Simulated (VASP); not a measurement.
A run of VASP 6.6.1 is set up as follows.

INCAR

```
SYSTEM = Ta2Si
PREC     = Accurate       ! precision mode
ENCUT    = 520            ! plane-wave cutoff, eV
EDIFF    = 1E-6           ! SCF threshold, eV
ISMEAR   = 0              ! smearing method
SIGMA    = 0.1            ! smearing width, eV
LREAL    = .False.        ! projectors in reciprocal space
LASPH    = .True.         ! aspherical terms in the spheres
NELM     = 80             ! most SCF steps
ALGO     = Fast           ! electronic algorithm
ISIF     = 2              ! what is computed and relaxed
LWAVE    = .False.        ! write WAVECAR
LCHARG   = .False.        ! write CHGCAR
GGA      = PS             ! functional
NBANDS   = 35             ! bands
```

The input KPOINTS:

```
Automatic mesh
0
Gamma
  6 6 6
  0 0 0
```

POSCAR

```
Ta2Si
1.0
   -3.1352151937      3.0490344036      2.5335149993
    3.0934842448     -3.0435399949      2.4757331291
    3.1303686861      3.0386934872     -2.5267923988
Ta Si
4 2
Direct
    0.6550624683      0.8006492982      0.5160073376
    0.8287755016      0.3508092333      0.1609851986
    0.3803075488      0.1684540182      0.5109796438
    0.1759711353      0.6916033230      0.8411975825
    0.2697333859      0.2604811963     -0.0109546062
    0.7722034753      0.7847609141     -0.0022377297
```

Potentials or basis: VASP PAW PBE potentials, release 64 (Ta_pv, Si).

Launch:

```sh
$ cat potpaw_PBE.64/Ta_pv/POTCAR potpaw_PBE.64/Si/POTCAR > POTCAR
$ mpirun -np 1 vasp_std > vasp.out
```

Question: Predict the band gap on the k mesh.

Answer: Zero (bands 26 and 27 overlap by 0.63 eV).

Question: Estimate the largest force.

Answer: 4.096 eV/Å.

Question: Predict the pressure.

Answer: 5.1 GPa.

Forces in eV/Å, atoms in the order of the input:
```
Ta  -1.000 -2.569  3.030
Ta  -0.258  2.298  0.484
Ta   0.277 -1.068 -0.519
Ta  -1.708  0.121 -0.891
Si   1.289 -0.954 -0.446
Si   1.401  2.172 -1.658
```

Caveat: the stress differs along the axes, from 1 to 9 GPa; the PAW data sets were made with another functional, which shifts forces and pressure a little; spin-orbit coupling is left out, which moves the levels of the heavy elements.

The PBEsol single point behind this (6 atoms in its input) took 4.3 min (wall time) on one MPI rank of AMD EPYC 9R45 (Zen 5). The host was shared with other jobs, which can slow a run.
